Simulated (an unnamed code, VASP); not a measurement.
One calculation of YW3, two programs

```
CELL_PARAMETERS angstrom
4.78095 0.00000 0.00000
0.00000 4.78095 0.00000
0.00000 0.00000 3.16098
ATOMIC_POSITIONS crystal
Y 0.00000 0.00000 0.00000
W 0.00000 0.50000 0.50000
W 0.50000 0.00000 0.50000
W 0.50000 0.50000 0.00000
```

Alike in both runs: functional PBE; k mesh 4 × 4 × 4; occupations gaussian, width 0.1 eV; no spin polarisation.

The unnamed code relaxed the structure, and its values are those at the end. VASP's run is a single point on that final structure, the one shown.

|  | VASP | unnamed code |
| --- | --- | --- |
| version | VASP 6.6.1 | unnamed code |
| potentials or method | VASP PAW PBE potentials, release 64 (Y_sv, W_sv) | scalar-relativistic, plane waves, PAW |
| plane-wave cutoff (eV) | 520 | 420 |
| valence electrons in the cell | 53 | 53 |

|  | VASP | unnamed code | unnamed code less VASP |
| --- | --- | --- | --- |
| gap on the k mesh at the Fermi level (eV) | none | none | - |
| pressure (GPa) | 0.1 | 0.0 | -0.05 |

A gap of «none» marks a metal or a gap that the smearing closes.

The k mesh is coarse, so the values compare programs but aren't converged. Neither program's run includes spin-orbit coupling.

How long it took:

- unnamed code: 31 s of wall time on 1 thread of an Arm Neoverse V2, started by `dft run input.yaml --threads 1 --pin off --max-ram 2560MiB --backend cpu --events-out ev --progress --plain --runs-dir out`.

Each run was timed once on a shared host, so it is rough. The unnamed code's time covers its whole relaxation, of 15 steps. The unnamed code was a development build. These times show the scale of the cost.
